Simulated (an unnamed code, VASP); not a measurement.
## SiO2: VASP beside the unnamed code

```
Si O
1.0
     5.02014    0.00000    0.00000
    -2.51007    4.67364    0.00000
     0.00000    0.00000    5.50896
Si O
3 6
Direct
  0.47651 0.00000 0.33333
  0.00000 0.47651 0.66667
  0.52349 0.52349 0.00000
  0.41446 0.25578 0.20544
  0.74422 0.15869 0.53877
  0.84131 0.58554 0.87211
  0.25578 0.41446 0.79456
  0.15869 0.74422 0.46123
  0.58554 0.84131 0.12789
```

Change from the starting cell: strain +0.0750 x Voigt [0, 1, 0, 0, 0, 0], atoms carried along.

Alike in both runs: task single point; functional PBE; k mesh 6 × 6 × 4; occupations gaussian, width 0.05 eV; no spin polarisation.

```csv
,VASP,unnamed code
version,VASP 6.6.1,unnamed code
potentials or method,"VASP PAW PBE potentials, release 64 (Si, O)","scalar-relativistic, plane waves, PAW"
plane-wave cutoff (eV),600,420
valence electrons in the cell,48,48
```

|  | VASP | unnamed code | unnamed code less VASP |
| --- | --- | --- | --- |
| gap on the k mesh at the Fermi level (eV) | 4.95 | 4.96 | +0.006 |
| least direct gap on the mesh (eV) | 5.23 | 5.24 | +0.004 |
| pressure (GPa) | -11.0 | -10.8 | +0.18 |
| traceless stress, the component that is largest in VASP (GPa) | -8.83 | -8.75 | +0.073 |
| rms of the force components (eV/Å) | 0.670 | 0.660 | -0.0093 |

Atom by atom the forces differ by 0.011 eV/Å (rms over components). With one functional, cell and mesh, what is left measures potentials, basis and numerics.

Cost of the runs:

|  | VASP | unnamed code |
| --- | --- | --- |
| wall time | not given | 3.7 s |
| run on | 1 core | 2 threads |
| processor | virtual AMD Turin | Intel Xeon 6975P-C (Granite Rapids) |
| launch command | `mpirun -np 1 vasp_std > vasp.out` | `dft run input.yaml --threads 2 --pin off --max-ram 5120MiB --backend cpu --events-out ev --progress --plain --runs-dir out` |

Each time is that of a single run on a shared host, so it is rough. A time includes anything else that the run computed. The unnamed code was a development build.
